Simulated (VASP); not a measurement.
# Th (Im-3m) in VASP: a series of runs

Th is run at these levels: LDA; tasks: single point.

Everything below comes from runs of VASP 6.6.1. Logs are shortened: lines on timing, memory, paths and dates and some standing lists are left out, and cuts for length are marked.

## 1. The cell of the first run

The structure is cubic, space group Im-3m (No. 229). Conventional cell: a = 4.110 Å, b = 4.110 Å, c = 4.110 Å, α = 90.00°, β = 90.00°, γ = 90.00°. Th (site symmetry m-3m) has 14 Th at 3.56 to 4.11 Å within 4.7 Å.

This isn't the form of Th at room conditions, which is fcc.

## 2. Single point, LDA

The input, INCAR:

```
PREC = Accurate ; ENCUT = 500
EDIFF = 1E-6 ; ISMEAR = 1
SIGMA = 0.01 ; LREAL = F
LASPH = T ; NELM = 200
ALGO = Normal ; ISIF = 2
LWAVE = F ; LCHARG = F
GGA = CA ; NBANDS = 12
GGA_COMPAT = F ; LMAXMIX = 6
```

The input, KPOINTS:

```
Automatic mesh
0
Gamma
  5 5 5
```

The input, POSCAR:

```
Th
1.0
   -2.0550000000      2.0550000000      2.0550000000
    2.0550000000     -2.0550000000      2.0550000000
    2.0550000000      2.0550000000     -2.0550000000
Th
1
Direct
    0.0000000000      0.0000000000      0.0000000000
```

Potentials or basis: VASP PAW LDA potentials, release 64 (Th).

Launch:

```console
$ cat potpaw_LDA.64/Th/POTCAR > POTCAR
$ mpirun -np 1 vasp_std > vasp.out
```

OUTCAR:

```text
PREC = Accurate
   ENCUT = 500
   EDIFF = 1E-6
   ISMEAR = 1
   LREAL = F
   LASPH = T
   NELM = 200
   ISIF = 2
   GGA = CA

 ion  position               nearest neighbor table
   1  0.000  0.000  0.000-

  LATTYP: Found a body centered cubic cell.
 ALAT       =     4.1100000000

  Lattice vectors:

 A1 = (  -2.0550000000,   2.0550000000,   2.0550000000)
 A2 = (   2.0550000000,  -2.0550000000,   2.0550000000)
 A3 = (   2.0550000000,   2.0550000000,  -2.0550000000)

Analysis of symmetry for initial positions (statically):
=====================================================================
 Subroutine PRICEL returns:
 Original cell was already a primitive cell.

 Routine SETGRP: Setting up the symmetry group for a
 body centered cubic supercell.

 Subroutine GETGRP returns: Found 48 space group operations
 (whereof 48 operations were pure point group operations)
 out of a pool of 48 trial point group operations.

The static configuration has the point symmetry O_h .

Analysis of symmetry for dynamics (positions and initial velocities):
=====================================================================
 Subroutine PRICEL returns:
 Original cell was already a primitive cell.

 Routine SETGRP: Setting up the symmetry group for a
 body centered cubic supercell.

 Subroutine GETGRP returns: Found 48 space group operations
 (whereof 48 operations were pure point group operations)
 out of a pool of 48 trial point group operations.

The dynamic configuration has the point symmetry O_h .

 Subroutine INISYM returns: Found 48 space group operations
 (whereof 48 operations are pure point group operations),
 and found     1 'primitive' translations

----------------------------------------------------------------------------------------

                                     Primitive cell

  volume of cell :      34.7133

  direct lattice vectors                    reciprocal lattice vectors
    -2.055000000  2.055000000  2.055000000     0.000000000  0.243309002  0.243309002
     2.055000000 -2.055000000  2.055000000     0.243309002  0.000000000  0.243309002
     2.055000000  2.055000000 -2.055000000     0.243309002  0.243309002  0.000000000

  length of vectors
     3.559364410  3.559364410  3.559364410     0.344090891  0.344090891  0.344090891

  position of ions in fractional coordinates (direct lattice)
     0.000000000  0.000000000  0.000000000

[... 66 lines left out ...]
   ISIF   =      2    stress and relaxation
   ISYM   =      2    0-nonsym 1-usesym 2-fastsym
   POTIM  = 0.5000    time-step for ionic-motion
   TEBEG  =    0.0;   TEEND  =   0.0 temperature during run
   PSTRESS=    0.0 pullay stress
   NELECT =      12.0000    total number of electrons
   NUPDOWN=      -1.0000    fix difference up-down
   EMIN   =  10.00;   EMAX   =-10.00  energy-range for DOS
   EFERMI =   0.00;   METHOD = LEGACY
   ISMEAR =     1;   SIGMA  =   0.01  broadening in eV -4-tet -1-fermi 0-gaus
   EFERMI_NEDOS =   21; number of points for ismear=-14 and -15
   IALGO  =     38    algorithm
   IMIX   =      4    mixing-type and parameters
     AMIX     =   0.40;   BMIX     =  1.00
     AMIX_MAG =   1.60;   BMIX_MAG =  1.00
  volume/ion in A,a.u.               =      34.71       234.26
  Fermi-wavevector in a.u.,A,eV,Ry     =   1.148956  2.171212 17.961052  1.320100
  Thomas-Fermi vector in A             =   2.285628
   LORBIT       =      0    0 simple, 1 ext, 2 COOP (PROOUT), +10 PAW based schemes
   GGA     = CA    functional components
   LHFCALC =     F    Hartree Fock is set to
   AEXX    =    0.0000 exact exchange contribution
   IVDW    =     0    specifies the selected vdW correction
   LEPSILON=     F    determine dielectric tensor
   LRPA    =     F    only Hartree local field effects (RPA)
 non-spin polarized calculation
 Methfessel and Paxton  Order N= 1 SIGMA  =   0.01
  energy-cutoff  :      500.00
  volume of cell :       34.71
 maximum number of plane-waves:       935
 NGX is ok and might be reduce to    28
   NGX = 13   NGY = 13   NGZ = 13

 number of electron      11.9999999 magnetization

 Free energy of the ion-electron system (eV)
  ---------------------------------------------------
  ext. energy  EPLUGINS =         0.00000000
  ---------------------------------------------------
  free energy    TOTEN  =        -7.85880098 eV

  energy without entropy =       -7.85865655  energy(sigma->0) =       -7.85875284

 E-fermi :   6.7791     XC(G=0): -10.7091

 val. band max:        6.5485495937   @ k =   0.2000   0.2000   0.2000
 cond. band min:       6.7796863202   @ k =   0.2000   0.0000   0.0000
 fundamental gap:      0.2311367264
 Fermi energy:         6.7790651691

 k-point     1 :       0.0000    0.0000    0.0000
  band No.  band energies     occupation
      1     -32.8391      2.00000
      2      -9.8125      2.00000
      3      -9.8125      2.00000
      4      -9.8125      2.00000
      5       2.1460      2.00000
      6       7.7758      0.00000
      7       7.7758      0.00000
      8       7.7758      0.00000
      9       7.9606      0.00000
     10       7.9606      0.00000
     11       7.9606      0.00000
     12       9.5346      0.00000
[... 121 lines left out ...]
 k-point    10 :      -0.4000    0.4000    0.4000
  band No.  band energies     occupation
      1     -32.5533      2.00000
      2     -11.1351      2.00000
      3     -10.9954      2.00000
      4     -10.9954      2.00000
      5       4.4090      2.00000
      6       4.8389      2.00000
      7       8.0391      0.00000
      8       8.3387      0.00000
      9       8.3543      0.00000
     10       8.3543      0.00000
     11       9.6100      0.00000
     12       9.6100      0.00000

------------------------ aborting loop because EDIFF is reached ----------------------------------------

  FORCE on cell =-STRESS in cart. coord.  units (eV):
  Direction    XX          YY          ZZ          XY          YZ          ZX
  --------------------------------------------------------------------------------------
  -------------------------------------------------------------------------------------
  Total       -1.4006194     -1.4006194     -1.4006194     -0.0000000     -0.0000000      0.0000000
  in kB      -64.6450451    -64.6450451    -64.6450451     -0.0000000     -0.0000000      0.0000000
  external PRESSURE =     -64.6450451 kB  Pullay stress =       0.0000000 kB

 VOLUME and BASIS-vectors are now :
 -----------------------------------------------------------------------------
  energy-cutoff  :      500.00
  volume of cell :       34.71
      direct lattice vectors                 reciprocal lattice vectors
    -2.055000000  2.055000000  2.055000000     0.000000000  0.243309002  0.243309002
     2.055000000 -2.055000000  2.055000000     0.243309002  0.000000000  0.243309002
     2.055000000  2.055000000 -2.055000000     0.243309002  0.243309002  0.000000000

 POSITION                                       TOTAL-FORCE (eV/Angst)
 -----------------------------------------------------------------------------------
      0.00000      0.00000      0.00000         0.000000      0.000000      0.000000
 -----------------------------------------------------------------------------------
    total drift:                                0.000000      0.000000     -0.000000

  FREE ENERGIE OF THE ION-ELECTRON SYSTEM (eV)
  ---------------------------------------------------
  free  energy   TOTEN  =        -7.8588009810 eV

  energy  without entropy=       -7.8586565523  energy(sigma->0) =       -7.85875284
```

stdout:

```text
POSCAR found type information on POSCAR Th
 POSCAR found :  1 types and       1 ions
 scaLAPACK will be used
 LDA part: xc-table for (Slater(with rela. corr.)+CA(PZ))
 , standard interpolation
 POSCAR, INCAR and KPOINTS ok, starting setup
 FFT: planning ... GRIDC
 FFT: planning ... GRID_SOFT
 FFT: planning ... GRID
 WAVECAR not read
 entering main loop
```

Wall time 10 s (1 thread of Intel Xeon 8259CL, shared host); peak memory 0.15 GiB.

What came out:

| Quantity | Value |
| --- | --- |
| Free energy | -7.8588 eV |
| Pressure | -6.5 GPa |
| Band gap on the k mesh | zero (bands 6 and 7 overlap by 1.32 eV) |

Caveat: the k points lie up to 0.43 Å⁻¹ apart, too coarse for converged energies and pressures of a metal; spin-orbit coupling is left out, which moves the levels of the heavy elements.

## 3. Single point, LDA

The input, INCAR:

```
SYSTEM = Th
PREC = Accurate
ENCUT = 500
EDIFF = 1E-6
ISMEAR = 1
SIGMA = 0.01
LREAL = .False.
LASPH = .True.
NELM = 200
ALGO = Normal
ISIF = 2
LWAVE = .False.
LCHARG = .False.
NBANDS = 12
GGA_COMPAT = .False.
LMAXMIX = 6
```

The input, KPOINTS:

```
Automatic mesh
0
Gamma
  6 6 6
  0 0 0
```

POSCAR is that of step 2.

Potentials or basis: VASP PAW LDA potentials, release 64 (Th).

Launch:

```console
$ cat potpaw_LDA.64/Th/POTCAR > POTCAR
$ mpirun -np 1 vasp_std > vasp.out
```

It took 13 s on 1 thread of Intel Xeon 8259CL, shared host; peak memory 0.15 GiB.

It converged, with:

```yaml
Free_energy: -7.9217 eV
Pressure: -6.8 GPa
Band_gap_on_the_k_mesh: zero (bands 6 and 7 overlap by 1.48 eV)
```

Levels at points of the mesh, in eV from the Fermi level:
| k point | band 2 | band 3 | band 4 | band 5 | band 6 | band 7 | band 8 | band 9 | band 10 | band 11 |
| --- | --- | --- | --- | --- | --- | --- | --- | --- | --- | --- |
| (0.00, 0.00, 0.00) | -16.48 | -16.48 | -16.48 | -4.53 | 1.11 | 1.11 | 1.11 | 1.29 | 1.29 | 1.29 |
| (0.50, 0.00, 0.00) | -18.39 | -17.09 | -16.51 | -2.68 | -0.70 | 1.15 | 1.48 | 1.91 | 2.57 | 2.61 |
| (0.50, 0.50, 0.50) | -17.79 | -17.79 | -17.79 | -2.53 | -2.53 | 1.41 | 1.85 | 1.85 | 1.85 | 3.06 |

Caveat: the k points lie up to 0.36 Å⁻¹ apart, too coarse for converged energies and pressures of a metal; spin-orbit coupling is left out, which moves the levels of the heavy elements.

The gap in the log of VASP goes by the Fermi energy; the results here count the filled bands.